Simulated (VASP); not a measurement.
# Al36H in VASP: single point with PBE+D3(BJ)

Aim: the single point of Al36H with PBE+D3(BJ).

All numbers are computed with VASP 6.6.1; they aren't measurements. Logs are shortened: lines on timing, memory, paths and dates and some standing lists are left out, and cuts for length are marked.

## 1. The cell of the first run

The cell holds a slab with vacuum, 37 atoms: a = 5.629 Å, b = 5.629 Å, c = 35.807 Å, α = 90.00°, β = 90.00°, γ = 120.00°.

## 2. Single point, PBE+D3(BJ)

INCAR

```
SYSTEM = Al36H
PREC = Accurate ; ENCUT = 520
EDIFF = 1E-6 ; ISMEAR = 0
SIGMA = 0.1 ; LREAL = Auto
LASPH = .True. ; NELM = 60
ALGO = Normal ; ISIF = 2
LWAVE = .False. ; LCHARG = .True.
LDIPOL = .True. ; IDIPOL = 3
DIPOL = 0.5 0.5 0.379 ; GGA = PE
IVDW = 12 ; LELF = .True.
LVHAR = .True. ; LVACPOTAV = .True.
NBANDS = 78
```

KPOINTS

```
Automatic mesh
0
Gamma
  6 6 1
  0 0 0
```

POSCAR

```
Al36H
1.0
    5.6288445221      0.0000000000      0.0000000000
   -2.8144222610      4.8747223501      0.0000000000
    0.0000000000      0.0000000000     35.8073562139
Al H
36 1
Direct
    0.1666666667      0.3333333333      0.1117088895
    0.1666666667      0.8333333333      0.1117088895
    0.6666666667      0.3333333333      0.1117088895
    0.6666666667      0.8333333333      0.1117088895
    0.0000000000      0.0000000000      0.1762280837
    0.0000000000      0.5000000000      0.1762280837
    0.5000000000      0.0000000000      0.1762280837
    0.5000000000      0.5000000000      0.1762280837
    0.3333333333      0.1666666667      0.2407472780
    0.3333333333      0.6666666667      0.2407472780
    0.8333333333      0.1666666667      0.2407472780
    0.8333333333      0.6666666667      0.2407472780
    0.0000000000      0.0000000000      0.3052664723
    0.0000000000      0.5000000000      0.3052664723
    0.5000000000      0.0000000000      0.3052664723
    0.5000000000      0.5000000000      0.3052664723
    0.1666666667      0.3333333333      0.3692823671
    0.1666666667      0.8333333333      0.3692823671
    0.6666666667      0.3333333333      0.3692823671
    0.6666666667      0.8333333333      0.3692823671
    0.0000000000      0.0000000000      0.4332765596
    0.0000000000      0.5000000000      0.4332765596
    0.5000000000      0.0000000000      0.4332765596
    0.5000000000      0.5000000000      0.4332765596
    0.3333333333      0.1666666667      0.4981718464
    0.3333333333      0.6666666667      0.4981718464
    0.8333333333      0.1666666667      0.4981718464
    0.8333333333      0.6666666667      0.4981718464
    0.0000000000      0.0000000000      0.5626837009
    0.0000000000      0.5000000000      0.5626837009
    0.5000000000      0.0000000000      0.5626837009
    0.5000000000      0.5000000000      0.5626837009
    0.1666666667      0.3333333333      0.6285679423
    0.1666666667      0.8333333333      0.6285679423
    0.6666666667      0.3333333333      0.6285679423
    0.6666666667      0.8333333333      0.6285679423
    0.2500000000      0.5000000000      0.7207277762
```

Potentials or basis: VASP PAW PBE potentials, release 64 (Al, H).

The run is started by

```bash
$ cat potpaw_PBE.64/Al/POTCAR potpaw_PBE.64/H/POTCAR > POTCAR
$ mpirun -np 1 vasp_std > vasp.out
```

OUTCAR:

```text
SYSTEM = Al36H
   PREC = Accurate
   ENCUT = 520
   EDIFF = 1E-6
   ISMEAR = 0
   LREAL = Auto
   LASPH = .True.
   NELM = 60
   ISIF = 2
   GGA = PE
   IVDW = 12
 IVDW          = 12

 ion  position               nearest neighbor table
   1  0.167  0.333  0.112-   2 2.81   2 2.81   3 2.81   3 2.81   4 2.81   4 2.81   5 2.82   8 2.82
                             6 2.82
   2  0.167  0.833  0.112-   1 2.81   1 2.81   4 2.81   4 2.81   3 2.81   3 2.81   6 2.82   7 2.82
                             5 2.82
   3  0.667  0.333  0.112-   4 2.81   4 2.81   1 2.81   1 2.81   2 2.81   2 2.81   7 2.82   6 2.82
                             8 2.82
   4  0.667  0.833  0.112-   3 2.81   3 2.81   2 2.81   2 2.81   1 2.81   1 2.81   8 2.82   5 2.82
                             7 2.82
   5  0.000  0.000  0.176-   6 2.81   6 2.81   7 2.81   7 2.81   8 2.81   8 2.81   1 2.82   4 2.82
                             2 2.82  12 2.82   9 2.82  11 2.82
   6  0.000  0.500  0.176-   5 2.81   5 2.81   8 2.81   8 2.81   7 2.81   7 2.81   2 2.82   3 2.82
                             1 2.82  11 2.82  10 2.82  12 2.82
   7  0.500  0.000  0.176-   8 2.81   8 2.81   5 2.81   5 2.81   6 2.81   6 2.81   3 2.82   2 2.82
                             4 2.82  10 2.82  11 2.82   9 2.82
   8  0.500  0.500  0.176-   7 2.81   7 2.81   6 2.81   6 2.81   5 2.81   5 2.81   4 2.82   1 2.82
                             3 2.82   9 2.82  12 2.82  10 2.82
   9  0.333  0.167  0.241-  10 2.81  10 2.81  11 2.81  11 2.81  12 2.81  12 2.81  16 2.82   8 2.82
[... 40 lines left out ...]
                            27 2.82  33 2.86  36 2.86  34 2.86
  30  0.000  0.500  0.563-  29 2.81  29 2.81  32 2.81  32 2.81  31 2.81  31 2.81  27 2.82  26 2.82
                            28 2.82  34 2.86  35 2.86  33 2.86
  31  0.500  0.000  0.563-  32 2.81  32 2.81  29 2.81  29 2.81  30 2.81  30 2.81  26 2.82  27 2.82
                            25 2.82  35 2.86  34 2.86  36 2.86
  32  0.500  0.500  0.563-  31 2.81  31 2.81  30 2.81  30 2.81  29 2.81  29 2.81  25 2.82  28 2.82
                            26 2.82  36 2.86  33 2.86  35 2.86
  33  0.167  0.333  0.629-  34 2.81  34 2.81  35 2.81  35 2.81  36 2.81  36 2.81  29 2.86  32 2.86
                            30 2.86
  34  0.167  0.833  0.629-  33 2.81  33 2.81  36 2.81  36 2.81  35 2.81  35 2.81  30 2.86  31 2.86
                            29 2.86
  35  0.667  0.333  0.629-  36 2.81  36 2.81  33 2.81  33 2.81  34 2.81  34 2.81  31 2.86  30 2.86
                            32 2.86
  36  0.667  0.833  0.629-  35 2.81  35 2.81  34 2.81  34 2.81  33 2.81  33 2.81  32 2.86  29 2.86
                            31 2.86
  37  0.250  0.500  0.721-

  LATTYP: Found a hexagonal cell.
 ALAT       =     5.6288445221
 C/A-ratio  =     6.3614043830

  Lattice vectors:

 A1 = (   5.6288445221,   0.0000000000,   0.0000000000)
 A2 = (  -2.8144222610,   4.8747223501,   0.0000000000)
 A3 = (   0.0000000000,   0.0000000000,  35.8073562139)

Analysis of symmetry for initial positions (statically):
=====================================================================
 Subroutine PRICEL returns:
 Original cell was already a primitive cell.

 Routine SETGRP: Setting up the symmetry group for a
 hexagonal supercell.

 Subroutine GETGRP returns: Found  2 space group operations
 (whereof  2 operations were pure point group operations)
 out of a pool of 24 trial point group operations.

The static configuration has the point symmetry C_1h.

Analysis of symmetry for dynamics (positions and initial velocities):
=====================================================================
 Subroutine PRICEL returns:
 Original cell was already a primitive cell.

 Routine SETGRP: Setting up the symmetry group for a
 hexagonal supercell.

 Subroutine GETGRP returns: Found  2 space group operations
 (whereof  2 operations were pure point group operations)
 out of a pool of 24 trial point group operations.

The dynamic configuration has the point symmetry C_1h.

 Subroutine INISYM returns: Found  2 space group operations
 (whereof  2 operations are pure point group operations),
 and found     1 'primitive' translations

----------------------------------------------------------------------------------------

                                     Primitive cell

  volume of cell :     982.5200

  direct lattice vectors                    reciprocal lattice vectors
     5.628844522  0.000000000  0.000000000     0.177656355  0.102569944  0.000000000
    -2.814422261  4.874722350  0.000000000     0.000000000  0.205139889  0.000000000
     0.000000000  0.000000000 35.807356214     0.000000000  0.000000000  0.027927222

  length of vectors
[... 102 lines left out ...]
 Subroutine IBZKPT returns following result:
 ===========================================

 Found     13 irreducible k-points:

 Following reciprocal coordinates:
            Coordinates               Weight
  0.000000  0.000000  0.000000      1.000000
  0.166667  0.000000  0.000000      4.000000
  0.000000  0.166667  0.000000      2.000000
  0.333333 -0.000000  0.000000      4.000000
  0.000000  0.333333  0.000000      2.000000
  0.500000 -0.000000  0.000000      2.000000
  0.000000  0.500000  0.000000      1.000000
  0.166667  0.166667  0.000000      4.000000
 -0.333333  0.166667  0.000000      2.000000
  0.333333  0.166667  0.000000      4.000000
 -0.166667  0.500000  0.000000      4.000000
  0.500000  0.333333  0.000000      4.000000
  0.333333  0.333333  0.000000      2.000000
   k-points           NKPTS =     13   k-points in BZ     NKDIM =     13   number of bands    NBANDS=     78
   number of dos      NEDOS =    301   number of ions     NIONS =     37
   total plane-waves  NPLWV = 476280
   dimension x,y,z NGX =    42 NGY =   42 NGZ =  270
   dimension x,y,z NGXF=    84 NGYF=   84 NGZF=  540
   ions per type =              36   1
   NGX,Y,Z   is equivalent  to a cutoff of  12.40, 12.40, 12.54 a.u.
   NGXF,Y,Z  is equivalent  to a cutoff of  24.81, 24.81, 25.07 a.u.
 SYSTEM =  Al36H
   PREC   = accura    normal or accurate (medium, high low for compatibility)
   ISTART =      0    job   : 0-new  1-cont  2-samecut
   ICHARG =      2    charge: 1-file 2-atom 10-const
   ISPIN  =      1    spin polarized calculation?
   LNONCOLLINEAR =      F non collinear calculations
   LSORBIT =      F    spin-orbit coupling
   LASPH  =      T    aspherical Exc in radial PAW
   ENCUT  =  520.0 eV  38.22 Ry    6.18 a.u.  10.47 10.47 66.58*2*pi/ulx,y,z
   NELM   =     60;   NELMIN=  2; NELMDL= -5     # of ELM steps
   EDIFF  = 0.1E-05   stopping-criterion for ELM
   LREAL  =      T    real-space projection
   EDIFFG = 0.1E-04   stopping-criterion for IOM
   NSW    =      0    number of steps for IOM
   IBRION =     -1    ionic relax: 0-MD 1-quasi-New 2-CG
   NFREE  =      0    steps in history (QN), initial steepest desc. (CG)
   ISIF   =      2    stress and relaxation
   ISYM   =      2    0-nonsym 1-usesym 2-fastsym
   POTIM  = 0.5000    time-step for ionic-motion
   TEBEG  =    0.0;   TEEND  =   0.0 temperature during run
   PSTRESS=    0.0 pullay stress
   NELECT =     109.0000    total number of electrons
   NUPDOWN=      -1.0000    fix difference up-down
   EMIN   =  10.00;   EMAX   =-10.00  energy-range for DOS
   EFERMI =   0.00;   METHOD = LEGACY
   ISMEAR =     0;   SIGMA  =   0.10  broadening in eV -4-tet -1-fermi 0-gaus
   EFERMI_NEDOS =   21; number of points for ismear=-14 and -15
   IALGO  =     38    algorithm
   IMIX   =      4    mixing-type and parameters
     AMIX     =   0.40;   BMIX     =  1.00
     AMIX_MAG =   1.60;   BMIX_MAG =  1.00
  volume/ion in A,a.u.               =      26.55       179.20
  Fermi-wavevector in a.u.,A,eV,Ry     =   0.786629  1.486513  8.419080  0.618785
  Thomas-Fermi vector in A             =   1.891206
   LORBIT       =      0    0 simple, 1 ext, 2 COOP (PROOUT), +10 PAW based schemes
   GGA     = PE    functional components
   LHFCALC =     F    Hartree Fock is set to
   AEXX    =    0.0000 exact exchange contribution
   IVDW    =    12    specifies the selected vdW correction
   LEPSILON=     F    determine dielectric tensor
   LRPA    =     F    only Hartree local field effects (RPA)
 non-spin polarized calculation
 Gauss-broadening in eV      SIGMA  =   0.10
  energy-cutoff  :      520.00
  volume of cell :      982.52
 maximum number of plane-waves:     26569
 NGX is ok and might be reduce to    42

 dipolmoment           0.000000      0.000000     -1.113786 electrons x Angstroem

 number of electron     109.0000001 magnetization

 dipolmoment           0.000000      0.000000      0.319131 electrons x Angstroem

 Free energy of the ion-electron system (eV)
  ---------------------------------------------------
  ext. energy  EPLUGINS =         0.00000000
  ---------------------------------------------------
  free energy    TOTEN  =      -132.27702679 eV

  energy without entropy =     -132.18335659  energy(sigma->0) =     -132.23019169

 E-fermi :   2.8301     XC(G=0):  -6.6920

 val. band max:        2.8260387699   @ k =   0.0000   0.1667   0.0000
 cond. band min:       2.8352491766   @ k =   0.1667   0.1667   0.0000
 fundamental gap:      0.0092104067
 Fermi energy:         2.8301495783

 k-point     1 :       0.0000    0.0000    0.0000
  band No.  band energies     occupation
      1      -8.4747      2.00000
      2      -8.2104      2.00000
      3      -7.8243      2.00000
      4      -7.2715      2.00000
      5      -6.5922      2.00000
      6      -5.7779      2.00000
[... 886 lines left out ...]
     65       5.4427      0.00000
     66       5.4441      0.00000
 [bands above 66 left out]

------------------------ aborting loop because EDIFF is reached ----------------------------------------

 Edisp (eV)  -11.25316

 E8    (eV) :    -5.1005

  FORCE on cell =-STRESS in cart. coord.  units (eV):
  Direction    XX          YY          ZZ          XY          YZ          ZX
  --------------------------------------------------------------------------------------
  -------------------------------------------------------------------------------------
  Total      -3.76209    -3.87682    -1.53469    -0.00000    -0.12552    -0.00000
  in kB      -6.13476    -6.32185    -2.50258    -0.00000    -0.20469    -0.00000
  external pressure =       -4.99 kB  Pullay stress =        0.00 kB

 VOLUME and BASIS-vectors are now :
 -----------------------------------------------------------------------------
  energy-cutoff  :      520.00
  volume of cell :      982.52
      direct lattice vectors                 reciprocal lattice vectors
     5.628844522  0.000000000  0.000000000     0.177656355  0.102569944  0.000000000
    -2.814422261  4.874722350  0.000000000     0.000000000  0.205139889  0.000000000
     0.000000000  0.000000000 35.807356214     0.000000000  0.000000000  0.027927222

 POSITION                                       TOTAL-FORCE (eV/Angst)
 -----------------------------------------------------------------------------------
      0.00000      1.62491      4.00000         0.000000      0.014902     -0.117929
     -1.40721      4.06227      4.00000         0.008424     -0.011037     -0.111947
      2.81442      1.62491      4.00000         0.000000      0.007345     -0.108882
      1.40721      4.06227      4.00000        -0.008424     -0.011037     -0.111947
      0.00000      0.00000      6.31026         0.000000      0.022462      0.115720
     -1.40721      2.43736      6.31026         0.033459     -0.002484      0.107768
[... 29 lines left out ...]
      1.40721      4.06227     22.50736        -0.002219     -0.005122      0.095727
      0.00000      2.43736     25.80736        -0.000000     -0.044872     -0.750654
 -----------------------------------------------------------------------------------
    total drift:                                0.000000      0.000097     -0.055196

  FREE ENERGIE OF THE ION-ELECTRON SYSTEM (eV)
  ---------------------------------------------------
  free  energy   TOTEN  =      -143.5301882535 eV

  energy  without entropy=     -143.4365180602  energy(sigma->0) =     -143.48335316

 vacuum level on the upper side and lower side of the slab         9.006         6.902
```

Run time: 1.7 h. Hardware: 1 thread of Intel Xeon 8259CL, shared host; peak memory 1.3 GiB.

What came out:

```
Free energy                : -143.5302 eV
Largest force              : 0.752 eV/Å
Band gap on the k mesh     : zero (an odd number of electrons rules out a gap without spin polarisation)
Dispersion energy per atom : -0.304 eV
```

Forces on the atoms (eV/Å):
```
Al   0.000  0.015 -0.118
Al   0.008 -0.011 -0.112
Al   0.000  0.007 -0.109
Al  -0.008 -0.011 -0.112
Al   0.000  0.022  0.116
Al   0.033 -0.002  0.108
Al   0.000 -0.018  0.124
Al  -0.033 -0.002  0.108
Al  -0.007  0.013 -0.022
Al   0.000 -0.017 -0.024
Al   0.007  0.013 -0.022
Al   0.000 -0.010 -0.022
Al   0.000  0.006  0.011
Al   0.021  0.006  0.033
Al   0.000 -0.016  0.011
Al  -0.021  0.006  0.033
Al   0.000  0.013  0.017
Al   0.005 -0.010 -0.001
Al   0.000  0.006 -0.020
Al  -0.005 -0.010 -0.001
Al   0.000  0.010  0.007
Al   0.022  0.000  0.011
Al   0.000 -0.011  0.043
Al  -0.022  0.000  0.011
Al   0.001  0.002 -0.005
Al   0.000 -0.004 -0.039
Al  -0.001  0.002 -0.005
Al   0.000  0.008  0.009
Al   0.000 -0.008 -0.020
Al  -0.003 -0.003  0.007
Al   0.000  0.012 -0.020
Al   0.003 -0.003  0.007
Al   0.000  0.061  0.519
Al   0.002 -0.005  0.096
Al   0.000 -0.006  0.038
Al  -0.002 -0.005  0.096
H    0.000 -0.045 -0.751
```
